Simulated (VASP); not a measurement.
# WSeS (g.b) in VASP: single point with PBEsol+D4

Aim: the single point of WSeS (g.b) with PBEsol+D4.

Program: VASP 6.6.1. These are calculated values, not measurements. Logs are shortened: lines on timing, memory, paths and dates and some standing lists are left out, and cuts for length are marked.

## (1) The cell of the first run

The cell holds a slab with vacuum, 3 atoms: a = 3.160 Å, b = 3.160 Å, c = 24.540 Å, α = 90.00°, β = 90.00°, γ = 120.00°.

## (2) Single point, PBEsol+D4

Input file INCAR:

```
SYSTEM = WSeS
ALGO = Normal
DIPOL = 0.5 0.5 0.622
EDIFF = 1E-6
ENCUT = 400
GGA = PS
GGA_COMPAT = .False.
IDIPOL = 3
ISIF = 2
ISMEAR = 0
IVDW = 13
LASPH = .True.
LCHARG = .True.
LDIPOL = .True.
LELF = .True.
LREAL = .False.
LVACPOTAV = .True.
LVHAR = .True.
LWAVE = .False.
NBANDS = 20
NELM = 120
NELMDL = -8
PREC = Accurate
SIGMA = 0.04
```

Input file KPOINTS:

```
k-points
0
Gamma
  12 12 1
  0 0 0
```

Input file POSCAR:

```
WSeS
1.0
    3.1599507219      0.0000000000      0.0000000000
   -1.5799753610      2.7365975998      0.0000000000
    0.0000000000      0.0000000000     24.5400000000
S W Se
1 1 1
Direct
    0.0000000000      0.0000000000      0.5568748083
    0.3333333333      0.6666666667      0.6198637010
    0.0000000000      0.0000000000      0.6900564248
```

Potentials or basis: VASP PAW PBE potentials, release 64 (S, W_sv, Se).

Command:

```console
> cat potpaw_PBE.64/S/POTCAR potpaw_PBE.64/W_sv/POTCAR potpaw_PBE.64/Se/POTCAR > POTCAR
> mpirun -np 1 vasp_std > vasp.out
```

OUTCAR:

```text
SYSTEM = WSeS
   EDIFF = 1E-6
   ENCUT = 400
   GGA = PS
   ISIF = 2
   ISMEAR = 0
   IVDW = 13
   LASPH = .True.
   LREAL = .False.
   NELM = 120
   NELMDL = -8
   PREC = Accurate

 ion  position               nearest neighbor table
   1  0.000  0.000  0.557-   2 2.39   2 2.39   2 2.39
   2  0.333  0.667  0.620-   1 2.39   1 2.39   1 2.39   3 2.51   3 2.51   3 2.51
   3  0.000  0.000  0.690-   2 2.51   2 2.51   2 2.51

  LATTYP: Found a hexagonal cell.
 ALAT       =     3.1599507219
 C/A-ratio  =     7.7659438895

  Lattice vectors:

 A1 = (   3.1599507219,   0.0000000000,   0.0000000000)
 A2 = (  -1.5799753610,   2.7365975998,   0.0000000000)
 A3 = (   0.0000000000,   0.0000000000,  24.5400000000)

Analysis of symmetry for initial positions (statically):
=====================================================================
 Subroutine PRICEL returns:
 Original cell was already a primitive cell.

 Routine SETGRP: Setting up the symmetry group for a
 hexagonal supercell.

 Subroutine GETGRP returns: Found  6 space group operations
 (whereof  6 operations were pure point group operations)
 out of a pool of 24 trial point group operations.

The static configuration has the point symmetry C_3v.

Analysis of symmetry for dynamics (positions and initial velocities):
=====================================================================
 Subroutine PRICEL returns:
 Original cell was already a primitive cell.

 Routine SETGRP: Setting up the symmetry group for a
 hexagonal supercell.

 Subroutine GETGRP returns: Found  6 space group operations
 (whereof  6 operations were pure point group operations)
 out of a pool of 24 trial point group operations.

The dynamic configuration has the point symmetry C_3v.

 Subroutine INISYM returns: Found  6 space group operations
 (whereof  6 operations are pure point group operations),
 and found     1 'primitive' translations

----------------------------------------------------------------------------------------

                                     Primitive cell

  volume of cell :     212.2100

  direct lattice vectors                    reciprocal lattice vectors
     3.159950722  0.000000000  0.000000000     0.316460631  0.182708631  0.000000000
    -1.579975361  2.736597600  0.000000000     0.000000000  0.365417261  0.000000000
     0.000000000  0.000000000 24.540000000     0.000000000  0.000000000  0.040749796

  length of vectors
     3.159950722  3.159950722 24.540000000     0.365417261  0.365417261  0.040749796

  position of ions in fractional coordinates (direct lattice)
     0.000000000  0.000000000  0.556874808
     0.333333333  0.666666667  0.619863701
     0.000000000  0.000000000  0.690056425

  ion indices of the primitive-cell ions
   primitive index   ion index
                 1           1
                 2           2
                 3           3

----------------------------------------------------------------------------------------

 KPOINTS: k-points

Automatic generation of k-mesh.
 Grid dimensions read from file:
 generate k-points for:   12   12    1

 Generating k-lattice:

  Cartesian coordinates                     Fractional coordinates (reciprocal lattice)
     0.026371719  0.015225719  0.000000000     0.083333333  0.000000000  0.000000000
     0.000000000  0.030451438  0.000000000     0.000000000  0.083333333  0.000000000
     0.000000000  0.000000000  0.040749796     0.000000000  0.000000000  1.000000000

  Length of vectors
     0.030451438  0.030451438  0.040749796

  Shift w.r.t. Gamma in fractional coordinates (k-lattice)
     0.000000000  0.000000000  0.000000000

 Subroutine IBZKPT returns following result:
 ===========================================

 Found     19 irreducible k-points:

 Following reciprocal coordinates:
            Coordinates               Weight
  0.000000  0.000000  0.000000      1.000000
  0.083333  0.000000  0.000000      6.000000
  0.166667  0.000000  0.000000      6.000000
  0.250000  0.000000  0.000000      6.000000
  0.333333  0.000000  0.000000      6.000000
  0.416667  0.000000  0.000000      6.000000
[... 11 lines left out ...]
  0.333333  0.250000  0.000000     12.000000
  0.333333  0.333333  0.000000      2.000000
   k-points           NKPTS =     19   k-points in BZ     NKDIM =     19   number of bands    NBANDS=     20
   number of dos      NEDOS =    301   number of ions     NIONS =      3
   total plane-waves  NPLWV =  92160
   dimension x,y,z NGX =    24 NGY =   24 NGZ =  160
   dimension x,y,z NGXF=    48 NGYF=   48 NGZF=  320
   ions per type =               1   1   1
   NGX,Y,Z   is equivalent  to a cutoff of  12.63, 12.63, 10.84 a.u.
   NGXF,Y,Z  is equivalent  to a cutoff of  25.25, 25.25, 21.68 a.u.
 SYSTEM =  WSeS
   PREC   = accura    normal or accurate (medium, high low for compatibility)
   ISTART =      0    job   : 0-new  1-cont  2-samecut
   ICHARG =      2    charge: 1-file 2-atom 10-const
   ISPIN  =      1    spin polarized calculation?
   LNONCOLLINEAR =      F non collinear calculations
   LSORBIT =      F    spin-orbit coupling
   LASPH  =      T    aspherical Exc in radial PAW
   ENCUT  =  400.0 eV  29.40 Ry    5.42 a.u.   5.15  5.15 40.02*2*pi/ulx,y,z
   NELM   =    120;   NELMIN=  2; NELMDL= -8     # of ELM steps
   EDIFF  = 0.1E-05   stopping-criterion for ELM
   LREAL  =      F    real-space projection
   EDIFFG = 0.1E-04   stopping-criterion for IOM
   NSW    =      0    number of steps for IOM
   IBRION =     -1    ionic relax: 0-MD 1-quasi-New 2-CG
   NFREE  =      0    steps in history (QN), initial steepest desc. (CG)
   ISIF   =      2    stress and relaxation
   ISYM   =      2    0-nonsym 1-usesym 2-fastsym
   POTIM  = 0.5000    time-step for ionic-motion
   TEBEG  =    0.0;   TEEND  =   0.0 temperature during run
   PSTRESS=    0.0 pullay stress
   NELECT =      26.0000    total number of electrons
   NUPDOWN=      -1.0000    fix difference up-down
   EMIN   =  10.00;   EMAX   =-10.00  energy-range for DOS
   EFERMI =   0.00;   METHOD = LEGACY
   ISMEAR =     0;   SIGMA  =   0.04  broadening in eV -4-tet -1-fermi 0-gaus
   EFERMI_NEDOS =   21; number of points for ismear=-14 and -15
   IALGO  =     38    algorithm
   IMIX   =      4    mixing-type and parameters
     AMIX     =   0.40;   BMIX     =  1.00
     AMIX_MAG =   1.60;   BMIX_MAG =  1.00
  volume/ion in A,a.u.               =      70.74       477.35
  Fermi-wavevector in a.u.,A,eV,Ry     =   0.813100  1.536536  8.995244  0.661132
  Thomas-Fermi vector in A             =   1.922764
   LORBIT       =      0    0 simple, 1 ext, 2 COOP (PROOUT), +10 PAW based schemes
   GGA     = PS    functional components
   LHFCALC =     F    Hartree Fock is set to
   AEXX    =    0.0000 exact exchange contribution
   IVDW    =    13    specifies the selected vdW correction
   LEPSILON=     F    determine dielectric tensor
   LRPA    =     F    only Hartree local field effects (RPA)
 non-spin polarized calculation
 Gauss-broadening in eV      SIGMA  =   0.04
  energy-cutoff  :      400.00
  volume of cell :      212.21
 maximum number of plane-waves:      3877
 NGX is ok and might be reduce to    24
   NGX = 11   NGY = 11   NGZ = 81

 dipolmoment           0.000000      0.000000      0.000019 electrons x Angstroem

 number of electron      25.9999997 magnetization

 dipolmoment           0.000000      0.000000     -0.033110 electrons x Angstroem

 Free energy of the ion-electron system (eV)
  ---------------------------------------------------
  ext. energy  EPLUGINS =         0.00000000
  ---------------------------------------------------
  free energy    TOTEN  =       -24.18971012 eV

  energy without entropy =      -24.18971012  energy(sigma->0) =      -24.18971012

 E-fermi :  -1.9548     XC(G=0):  -3.3011

 val. band max:       -2.2792719087   @ k =   0.3333   0.3333   0.0000
 cond. band min:      -0.5197704472   @ k =   0.1667   0.1667   0.0000
 fundamental gap:      1.7595014615
 Fermi energy:        -1.9547560686

 k-point     1 :       0.0000    0.0000    0.0000
  band No.  band energies     occupation
      1     -76.1091      2.00000
      2     -40.4219      2.00000
      3     -40.1924      2.00000
      4     -40.1924      2.00000
      5     -17.3599      2.00000
      6     -15.7866      2.00000
[... 12 lines left out ...]
     19       3.0386      0.00000
     20       3.1352      0.00000

 k-point     2 :       0.0833    0.0000    0.0000
  band No.  band energies     occupation
      1     -76.1079      2.00000
      2     -40.4173      2.00000
      3     -40.2172      2.00000
      4     -40.1981      2.00000
      5     -17.2390      2.00000
      6     -15.7302      2.00000
[... 12 lines left out ...]
     19       3.2640      0.00000
     20       3.2917      0.00000

 k-point     3 :       0.1667    0.0000    0.0000
  band No.  band energies     occupation
      1     -76.1044      2.00000
      2     -40.4047      2.00000
      3     -40.2845      2.00000
      4     -40.2138      2.00000
      5     -16.8922      2.00000
      6     -15.5694      2.00000
[... 12 lines left out ...]
     19       3.6845      0.00000
     20       3.7369      0.00000

 k-point     4 :       0.2500    0.0000    0.0000
  band No.  band energies     occupation
      1     -76.0997      2.00000
      2     -40.3875      2.00000
      3     -40.3750      2.00000
      4     -40.2351      2.00000
      5     -16.3684      2.00000
      6     -15.3310      2.00000
[... 12 lines left out ...]
     19       4.2774      0.00000
     20       4.3924      0.00000

 k-point     5 :       0.3333    0.0000    0.0000
  band No.  band energies     occupation
      1     -76.0950      2.00000
      2     -40.4644      2.00000
      3     -40.3700      2.00000
      4     -40.2563      2.00000
      5     -15.7595      2.00000
      6     -15.0643      2.00000
[... 12 lines left out ...]
     19       4.6365      0.00000
     20       5.0132      0.00000

 k-point     6 :       0.4167    0.0000    0.0000
  band No.  band energies     occupation
      1     -76.0916      2.00000
      2     -40.5289      2.00000
      3     -40.3573      2.00000
      4     -40.2717      2.00000
      5     -15.2284      2.00000
      6     -14.8427      2.00000
[... 12 lines left out ...]
     19       4.8861      0.00000
     20       5.1842      0.00000

 k-point     7 :       0.5000    0.0000    0.0000
  band No.  band energies     occupation
      1     -76.0903      2.00000
      2     -40.5523      2.00000
      3     -40.3527      2.00000
      4     -40.2774      2.00000
      5     -15.0093      2.00000
      6     -14.7509      2.00000
[... 12 lines left out ...]
     19       5.1206      0.00000
     20       5.3276      0.00000
[... 162 lines left out ...]
 k-point    15 :       0.3333    0.1667    0.0000
  band No.  band energies     occupation
      1     -76.0903      2.00000
      2     -40.5074      2.00000
      3     -40.3527      2.00000
      4     -40.3241      2.00000
      5     -15.0440      2.00000
      6     -14.7397      2.00000
[... 12 lines left out ...]
     19       5.5901      0.00000
     20       6.1688      0.00000

 k-point    16 :       0.4167    0.1667    0.0000
  band No.  band energies     occupation
      1     -76.0893      2.00000
      2     -40.5230      2.00000
      3     -40.3487      2.00000
      4     -40.3340      2.00000
      5     -14.8537      2.00000
      6     -14.6502      2.00000
[... 12 lines left out ...]
     19       6.0927      0.00000
     20       6.6410      0.00000

 k-point    17 :       0.2500    0.2500    0.0000
  band No.  band energies     occupation
      1     -76.0903      2.00000
      2     -40.4861      2.00000
      3     -40.3527      2.00000
      4     -40.3461      2.00000
      5     -15.0555      2.00000
      6     -14.7358      2.00000
[... 12 lines left out ...]
     19       5.6237      0.00000
     20       5.9486      0.00000

 k-point    18 :       0.3333    0.2500    0.0000
  band No.  band energies     occupation
      1     -76.0886      2.00000
      2     -40.4902      2.00000
      3     -40.3824      2.00000
      4     -40.3463      2.00000
      5     -14.7645      2.00000
      6     -14.5880      2.00000
[... 12 lines left out ...]
     19       5.3592      0.00000
     20       6.6358      0.00000

 k-point    19 :       0.3333    0.3333    0.0000
  band No.  band energies     occupation
      1     -76.0880      2.00000
      2     -40.4612      2.00000
      3     -40.4266      2.00000
      4     -40.3440      2.00000
      5     -14.6653      2.00000
      6     -14.5216      2.00000
[... 12 lines left out ...]
     19       4.7723      0.00000
     20       6.9072      0.00000

------------------------ aborting loop because EDIFF is reached ----------------------------------------

  DFT-D4 for vdW energy calculation

  Edisp (eV):   -0.56527

  FORCE on cell =-STRESS in cart. coord.  units (eV):
  Direction    XX          YY          ZZ          XY          YZ          ZX
  --------------------------------------------------------------------------------------
  -------------------------------------------------------------------------------------
  Total       1.01604     1.01604     0.20749    -0.00000     0.00000    -0.00000
  in kB       7.67110     7.67110     1.56657    -0.00000     0.00000    -0.00000
  external pressure =        5.64 kB  Pullay stress =        0.00 kB

 VOLUME and BASIS-vectors are now :
 -----------------------------------------------------------------------------
  energy-cutoff  :      400.00
  volume of cell :      212.21
      direct lattice vectors                 reciprocal lattice vectors
     3.159950722  0.000000000  0.000000000     0.316460631  0.182708631  0.000000000
    -1.579975361  2.736597600  0.000000000     0.000000000  0.365417261  0.000000000
     0.000000000  0.000000000 24.540000000     0.000000000  0.000000000  0.040749796

 POSITION                                       TOTAL-FORCE (eV/Angst)
 -----------------------------------------------------------------------------------
      0.00000      0.00000     13.66571         0.000000     -0.000000     -0.078143
     -0.00000      1.82440     15.21146         0.000000      0.000000      0.016234
      0.00000      0.00000     16.93398        -0.000000      0.000000      0.061909
 -----------------------------------------------------------------------------------
    total drift:                                0.000000      0.000000     -0.000199

  FREE ENERGIE OF THE ION-ELECTRON SYSTEM (eV)
  ---------------------------------------------------
  free  energy   TOTEN  =       -24.7549755934 eV

  energy  without entropy=      -24.7549755934  energy(sigma->0) =      -24.75497559

 vacuum level on the upper side and lower side of the slab         2.771         3.464
```

Wall time 3.9 min (1 thread of AMD EPYC 7R43 (Zen 3), shared host); peak memory 0.28 GiB.

Results:

```yaml
Free_energy: -24.7550 eV
Largest_force: 0.078 eV/Å
Band_gap_on_the_k_mesh: 1.76 eV, indirect (least direct gap 2.04 eV)
Dispersion_energy_per_atom: -0.188 eV
```

Forces on the atoms (eV/Å):
```
S    0.000  0.000 -0.078
W    0.000  0.000  0.016
Se   0.000  0.000  0.062
```

Levels at points of the mesh, in eV from the valence-band top:
```tsv
k point	band 11	band 12	band 13	band 14	band 15	band 16
(0.00, 0.00, 0.00)	-1.09	-1.09	-0.31	3.16	3.16	3.45
(0.50, 0.00, 0.00)	-2.30	-0.98	-0.80	3.01	3.14	4.00
```

Caveat: the PAW data sets were made with another functional, which shifts forces and pressure a little; spin-orbit coupling is left out, which moves the levels of the heavy elements.
